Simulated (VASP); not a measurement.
# LiNbO3 (R3c) in VASP: a series of runs

The runs below take LiNbO3 through single point, with PBE.

All numbers are computed with VASP 6.6.1; they aren't measurements. Logs are shortened: lines on timing, memory, paths and dates and some standing lists are left out, and cuts for length are marked.

## (1) The cell of the first run

The structure is trigonal, space group R3c (No. 161). The conventional cell has a = 5.116 Å, b = 5.116 Å, c = 13.772 Å, α = 90.00°, β = 90.00°, γ = 120.00°. Within 2.7 Å of Li (site symmetry 3) lie 6 O at 2.02 to 2.23 Å. Within 2.5 Å of Nb (site symmetry 3) lie 6 O at 1.88 to 2.12 Å. Within 2.5 Å of O (site symmetry 1) lie 2 Nb at 1.88 to 2.12 Å and 2 Li at 2.02 to 2.23 Å.

## (2) Single point, PBE (10.40 Å³/atom)

INCAR reads:

```
SYSTEM = LiNbO3
PREC = Accurate
ENCUT = 520
EDIFF = 1E-6
ISMEAR = -1
SIGMA = 0.02
LREAL = .False.
LASPH = .True.
NELM = 100
ALGO = Normal
ISIF = 2
LWAVE = .False.
LCHARG = .False.
GGA = PE
NBANDS = 45
```

KPOINTS reads:

```
Automatic mesh
0
Gamma
  7 7 7
  0 0 0
```

POSCAR reads:

```
LiNbO3
1.0
    2.5578160613      1.4767557915      4.5907504748
   -2.5578160613      1.4767557915      4.5907504748
    0.0000000000     -2.9535115830      4.5907504748
Li Nb O
2 2 6
Direct
    0.2775938798      0.2775938798      0.2775938798
    0.7775938798      0.7775938798      0.7775938798
   -0.0045598058     -0.0045598058     -0.0045598058
    0.4954401942      0.4954401942      0.4954401942
    0.0997297636      0.3626496873      0.7138864752
    0.7138864752      0.0997297636      0.3626496873
    0.3626496873      0.7138864752      0.0997297636
    0.2138864752      0.8626496873      0.5997297636
    0.8626496873      0.5997297636      0.2138864752
    0.5997297636      0.2138864752      0.8626496873
```

Potentials or basis: VASP PAW PBE potentials, release 64 (Li_sv, Nb_sv, O).

On the command line:

```console
> cat potpaw_PBE.64/Li_sv/POTCAR potpaw_PBE.64/Nb_sv/POTCAR potpaw_PBE.64/O/POTCAR > POTCAR
> mpirun -np 1 vasp_std > vasp.out
```

OUTCAR:

```text
SYSTEM = LiNbO3
   PREC = Accurate
   ENCUT = 520
   EDIFF = 1E-6
   ISMEAR = -1
   LREAL = .False.
   LASPH = .True.
   NELM = 100
   ISIF = 2
   GGA = PE

 ion  position               nearest neighbor table
   1  0.278  0.278  0.278-   8 2.02  10 2.02   9 2.02   5 2.23   7 2.23   6 2.23
   2  0.778  0.778  0.778-   7 2.02   6 2.02   5 2.02   9 2.23   8 2.23  10 2.23
   3  0.995  0.995  0.995-   5 1.88   6 1.88   7 1.88   9 2.12   8 2.12  10 2.12
   4  0.495  0.495  0.495-   9 1.88  10 1.88   8 1.88   5 2.12   7 2.12   6 2.12
   5  0.100  0.363  0.714-   3 1.88   2 2.02   4 2.12   1 2.23
   6  0.714  0.100  0.363-   3 1.88   2 2.02   4 2.12   1 2.23
   7  0.363  0.714  0.100-   3 1.88   2 2.02   4 2.12   1 2.23
   8  0.214  0.863  0.600-   4 1.88   1 2.02   3 2.12   2 2.23
   9  0.863  0.600  0.214-   4 1.88   1 2.02   3 2.12   2 2.23
  10  0.600  0.214  0.863-   4 1.88   1 2.02   3 2.12   2 2.23

  LATTYP: Found a trigonal (rhomboedric) cell.
 ALAT       =     5.4587746421
 COS(alpha) =     0.5608849876

  Lattice vectors:

 A1 = (   2.5578160613,   1.4767557915,   4.5907504748)
 A2 = (  -2.5578160613,   1.4767557915,   4.5907504748)
 A3 = (   0.0000000000,  -2.9535115830,   4.5907504748)

Analysis of symmetry for initial positions (statically):
=====================================================================
 Subroutine PRICEL returns:
 Original cell was already a primitive cell.

 Routine SETGRP: Setting up the symmetry group for a
 trigonal (rhombohedral) supercell.

 Subroutine GETGRP returns: Found  6 space group operations
 (whereof  3 operations were pure point group operations)
 out of a pool of 12 trial point group operations.

The static configuration has the point symmetry C_3 .
 The point group associated with its full space group is C_3v.

Analysis of symmetry for dynamics (positions and initial velocities):
=====================================================================
 Subroutine PRICEL returns:
 Original cell was already a primitive cell.

 Routine SETGRP: Setting up the symmetry group for a
 trigonal (rhombohedral) supercell.

 Subroutine GETGRP returns: Found  6 space group operations
 (whereof  3 operations were pure point group operations)
 out of a pool of 12 trial point group operations.

The dynamic configuration has the point symmetry C_3 .
 The point group associated with its full space group is C_3v.

 Subroutine INISYM returns: Found  6 space group operations
 (whereof  3 operations are pure point group operations),
 and found     1 'primitive' translations

----------------------------------------------------------------------------------------

                                     Primitive cell

  volume of cell :     104.0430

  direct lattice vectors                    reciprocal lattice vectors
     2.557816061  1.476755792  4.590750475     0.195479264  0.112860005  0.072609769
    -2.557816061  1.476755792  4.590750475    -0.195479264  0.112860005  0.072609769
     0.000000000 -2.953511583  4.590750475     0.000000000 -0.225720011  0.072609769

  length of vectors
     5.458774642  5.458774642  5.458774642     0.237111159  0.237111159  0.237111159

  position of ions in fractional coordinates (direct lattice)
     0.277593880  0.277593880  0.277593880
     0.777593880  0.777593880  0.777593880
     0.995440194  0.995440194  0.995440194
     0.495440194  0.495440194  0.495440194
     0.099729764  0.362649687  0.713886475
     0.713886475  0.099729764  0.362649687
     0.362649687  0.713886475  0.099729764
     0.213886475  0.862649687  0.599729764
     0.862649687  0.599729764  0.213886475
     0.599729764  0.213886475  0.862649687

  ion indices of the primitive-cell ions
   primitive index   ion index
                 1           1
                 2           2
                 3           3
                 4           4
                 5           5
                 6           6
                 7           7
                 8           8
                 9           9
                10          10

----------------------------------------------------------------------------------------

 KPOINTS: Automatic mesh

Automatic generation of k-mesh.
 Grid dimensions read from file:
 generate k-points for:    7    7    7

 Generating k-lattice:

  Cartesian coordinates                     Fractional coordinates (reciprocal lattice)
     0.027925609  0.016122858  0.010372824     0.142857143  0.000000000  0.000000000
    -0.027925609  0.016122858  0.010372824     0.000000000  0.142857143  0.000000000
     0.000000000 -0.032245716  0.010372824     0.000000000  0.000000000  0.142857143

  Length of vectors
     0.033873023  0.033873023  0.033873023

  Shift w.r.t. Gamma in fractional coordinates (k-lattice)
     0.000000000  0.000000000  0.000000000

 Subroutine IBZKPT returns following result:
 ===========================================

 Found     44 irreducible k-points:

 Following reciprocal coordinates:
            Coordinates               Weight
  0.000000  0.000000  0.000000      1.000000
  0.142857  0.000000  0.000000      6.000000
  0.285714  0.000000 -0.000000      6.000000
  0.428571  0.000000  0.000000      6.000000
  0.142857  0.142857  0.000000      6.000000
  0.285714  0.142857  0.000000     12.000000
[... 16 lines left out ...]
  0.285714  0.285714  0.142857      6.000000
  0.428571  0.285714  0.142857     12.000000
 [... further k-points ...]
   k-points           NKPTS =     44   k-points in BZ     NKDIM =     44   number of bands    NBANDS=     45
   number of dos      NEDOS =    301   number of ions     NIONS =     10
   total plane-waves  NPLWV =  74088
   dimension x,y,z NGX =    42 NGY =   42 NGZ =   42
   dimension x,y,z NGXF=    84 NGYF=   84 NGZF=   84
   ions per type =               2   2   6
   NGX,Y,Z   is equivalent  to a cutoff of  12.79, 12.79, 12.79 a.u.
   NGXF,Y,Z  is equivalent  to a cutoff of  25.58, 25.58, 25.58 a.u.
 SYSTEM =  LiNbO3
   PREC   = accura    normal or accurate (medium, high low for compatibility)
   ISTART =      0    job   : 0-new  1-cont  2-samecut
   ICHARG =      2    charge: 1-file 2-atom 10-const
   ISPIN  =      1    spin polarized calculation?
   LNONCOLLINEAR =      F non collinear calculations
   LSORBIT =      F    spin-orbit coupling
   LASPH  =      T    aspherical Exc in radial PAW
   ENCUT  =  520.0 eV  38.22 Ry    6.18 a.u.  10.15 10.15 10.15*2*pi/ulx,y,z
   NELM   =    100;   NELMIN=  2; NELMDL= -5     # of ELM steps
   EDIFF  = 0.1E-05   stopping-criterion for ELM
   LREAL  =      F    real-space projection
   EDIFFG = 0.1E-04   stopping-criterion for IOM
   NSW    =      0    number of steps for IOM
   IBRION =     -1    ionic relax: 0-MD 1-quasi-New 2-CG
   NFREE  =      0    steps in history (QN), initial steepest desc. (CG)
   ISIF   =      2    stress and relaxation
   ISYM   =      2    0-nonsym 1-usesym 2-fastsym
   POTIM  = 0.5000    time-step for ionic-motion
   TEBEG  =    0.0;   TEEND  =   0.0 temperature during run
   PSTRESS=    0.0 pullay stress
   NELECT =      68.0000    total number of electrons
   NUPDOWN=      -1.0000    fix difference up-down
   EMIN   =  10.00;   EMAX   =-10.00  energy-range for DOS
   EFERMI =   0.00;   METHOD = LEGACY
   ISMEAR =    -1;   SIGMA  =   0.02  broadening in eV -4-tet -1-fermi 0-gaus
   EFERMI_NEDOS =   21; number of points for ismear=-14 and -15
   IALGO  =     38    algorithm
   IMIX   =      4    mixing-type and parameters
     AMIX     =   0.40;   BMIX     =  1.00
     AMIX_MAG =   1.60;   BMIX_MAG =  1.00
  volume/ion in A,a.u.               =      10.40        70.21
  Fermi-wavevector in a.u.,A,eV,Ry     =   1.420715  2.684761 27.462405  2.018430
  Thomas-Fermi vector in A             =   2.541601
   LORBIT       =      0    0 simple, 1 ext, 2 COOP (PROOUT), +10 PAW based schemes
   GGA     = PE    functional components
   LHFCALC =     F    Hartree Fock is set to
   AEXX    =    0.0000 exact exchange contribution
   IVDW    =     0    specifies the selected vdW correction
   LEPSILON=     F    determine dielectric tensor
   LRPA    =     F    only Hartree local field effects (RPA)
 non-spin polarized calculation
  energy-cutoff  :      520.00
  volume of cell :      104.04
 maximum number of plane-waves:      2827
 NGX is ok and might be reduce to    42

 number of electron      67.9999994 magnetization

 Free energy of the ion-electron system (eV)
  ---------------------------------------------------
  ext. energy  EPLUGINS =         0.00000000
  ---------------------------------------------------
  free energy    TOTEN  =       -79.96105814 eV

  energy without entropy =      -79.96105814  energy(sigma->0) =      -79.96105814

 E-fermi :   4.3406     XC(G=0): -10.9258

 val. band max:        3.7302291543   @ k =   0.1429   0.1429   0.1429
 cond. band min:       7.3002677662   @ k =  -0.4286   0.2857   0.0000
 fundamental gap:      3.5700386119
 Fermi energy:         4.3406494060

 k-point     1 :       0.0000    0.0000    0.0000
  band No.  band energies     occupation
      1     -50.4447      2.00000
      2     -50.4280      2.00000
      3     -38.6801      2.00000
      4     -38.6772      2.00000
      5     -26.7477      2.00000
      6     -26.7477      2.00000
[... 37 lines left out ...]
     44      13.6642      0.00000
     45      13.6663      0.00000

 k-point     2 :       0.1429    0.0000    0.0000
  band No.  band energies     occupation
      1     -50.4438      2.00000
      2     -50.4288      2.00000
      3     -38.6800      2.00000
      4     -38.6773      2.00000
      5     -26.7411      2.00000
      6     -26.7399      2.00000
[... 1048 lines left out ...]
 k-point    24 :       0.4286    0.2857    0.1429
  band No.  band energies     occupation
      1     -50.4402      2.00000
      2     -50.4324      2.00000
      3     -38.6794      2.00000
      4     -38.6780      2.00000
      5     -26.7472      2.00000
      6     -26.6971      2.00000
[... 37 lines left out ...]
     44      13.0749      0.00000
     45      13.5273      0.00000

 [... further k-points ...]

------------------------ aborting loop because EDIFF is reached ----------------------------------------

  FORCE on cell =-STRESS in cart. coord.  units (eV):
  Direction    XX          YY          ZZ          XY          YZ          ZX
  --------------------------------------------------------------------------------------
  -------------------------------------------------------------------------------------
  Total        3.0934174      3.0934174      3.7321873      0.0000000      0.0000000      0.0000000
  in kB       47.6360969     47.6360969     57.4726314      0.0000000      0.0000000      0.0000000
  external PRESSURE =      50.9149417 kB  Pullay stress =       0.0000000 kB

 VOLUME and BASIS-vectors are now :
 -----------------------------------------------------------------------------
  energy-cutoff  :      520.00
  volume of cell :      104.04
      direct lattice vectors                 reciprocal lattice vectors
     2.557816061  1.476755792  4.590750475     0.195479264  0.112860005  0.072609769
    -2.557816061  1.476755792  4.590750475    -0.195479264  0.112860005  0.072609769
     0.000000000 -2.953511583  4.590750475     0.000000000 -0.225720011  0.072609769

 POSITION                                       TOTAL-FORCE (eV/Angst)
 -----------------------------------------------------------------------------------
      0.00000      0.00000      3.82309         0.000000      0.000000     -0.002313
      0.00000      0.00000     10.70922         0.000000      0.000000     -0.002313
      0.00000      0.00000     13.70945         0.000000      0.000000     -0.014914
      0.00000      0.00000      6.82333         0.000000      0.000000     -0.014914
     -0.67250     -1.42565      5.39994         0.010993     -0.007625      0.005743
      1.57090      0.13042      5.39994         0.001107      0.013333      0.005743
     -0.89840      1.29523      5.39994        -0.012100     -0.005708      0.005743
     -1.65942     -0.18153      7.69532         0.012100     -0.005708      0.005743
      0.67250      1.52786      7.69532        -0.010993     -0.007625      0.005743
      0.98692     -1.34633      7.69532        -0.001107      0.013333      0.005743
 -----------------------------------------------------------------------------------
    total drift:                               -0.000000      0.000001     -0.000172

  FREE ENERGIE OF THE ION-ELECTRON SYSTEM (eV)
  ---------------------------------------------------
  free  energy   TOTEN  =       -79.9610581417 eV

  energy  without entropy=      -79.9610581417  energy(sigma->0) =      -79.96105814
```

Run time: 3.8 min. Hardware: 1 thread of AMD EPYC 9R45 (Zen 5), shared host; peak memory 0.32 GiB.

Results:

```yaml
Free_energy: -79.9611 eV
Largest_force: 0.015 eV/Å
Band_gap_on_the_k_mesh: 3.57 eV (least direct gap 3.65 eV)
```

Forces in eV/Å, atoms in the order of the input:
```
Li   0.000  0.000 -0.002
Li   0.000  0.000 -0.002
Nb   0.000  0.000 -0.015
Nb   0.000  0.000 -0.015
O    0.011 -0.008  0.006
O    0.001  0.013  0.006
O   -0.012 -0.006  0.006
O    0.012 -0.006  0.006
O   -0.011 -0.008  0.006
O   -0.001  0.013  0.006
```

Caveat: the cutoff is under 1.25 times the usual one of these potentials, so pressure, stress and relaxed cells hold a basis-set (Pulay) error.

(Continued in part 2 of 2.)
